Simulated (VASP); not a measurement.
Input of a VASP 6.6.1 run:

Contents of INCAR:

```
SYSTEM = Mo3N2
PREC = Accurate
ENCUT = 600
EDIFF = 1E-6
ISMEAR = 0
SIGMA = 0.1
LREAL = .False.
LASPH = .True.
NELM = 100
ALGO = Fast
ISIF = 3
LWAVE = .False.
LCHARG = .False.
GGA = PE
IBRION = 2
NSW = 100
EDIFFG = -0.01
```

File KPOINTS:

```
Automatic mesh
0
Gamma
  10 10 10
  0 0 0
```

File POSCAR:

```
Mo3N2
1.0
    4.0331124085      0.0000000000      0.0000000000
    0.0000000000      4.0331124085      0.0000000000
    0.0000000000      0.0000000000      4.0331124085
Mo N
3 2
Direct
    0.5000000000      0.0000000000      0.0000000000
    0.0000000000      0.5000000000      0.0000000000
    0.0000000000      0.0000000000      0.5000000000
    0.5000000000      0.5000000000      0.5000000000
    0.0000000000      0.0000000000      0.0000000000
```

Potentials or basis: VASP PAW PBE potentials, release 64 (Mo_sv, N).

Run with:

```bash
$ cat potpaw_PBE.64/Mo_sv/POTCAR potpaw_PBE.64/N/POTCAR > POTCAR
$ mpirun -np 1 vasp_std > vasp.out
```

Task: What does it give for the band gap on the k mesh?

Result: Zero (bands 26 and 27 overlap by 1.80 eV).

Task: Predict the relaxed cell.

Result: a = 4.032 Å, b = 4.032 Å, c = 4.032 Å, α = 90.00°, β = 90.00°, γ = 90.00°.

Task: Predict the space group after relaxing (to 0.1 Å).

Result: Pm-3m (No. 221).

Task: What does it give for the relaxed volume?

Result: 13.11 Å³/atom.

Final structure:
```cif
data_structure
_symmetry_space_group_name_H-M 'P 1'
_symmetry_Int_Tables_number 1
_cell_length_a 4.0323
_cell_length_b 4.0323
_cell_length_c 4.0323
_cell_angle_alpha 90.000
_cell_angle_beta 90.000
_cell_angle_gamma 90.000
_cell_volume 65.56
loop_
_atom_site_label
_atom_site_type_symbol
_atom_site_fract_x
_atom_site_fract_y
_atom_site_fract_z
_atom_site_occupancy
Mo1 Mo 0.50000 0.00000 0.00000 1
Mo2 Mo 0.00000 0.50000 0.00000 1
Mo3 Mo 0.00000 0.00000 0.50000 1
N1 N 0.50000 0.50000 0.50000 1
N2 N 0.00000 0.00000 0.00000 1
```

The PBE cell relaxation behind this (5 atoms in its input) took 7 min of wall time on one MPI rank of virtual AMD Turin. The host was shared with other jobs, which can slow a run.
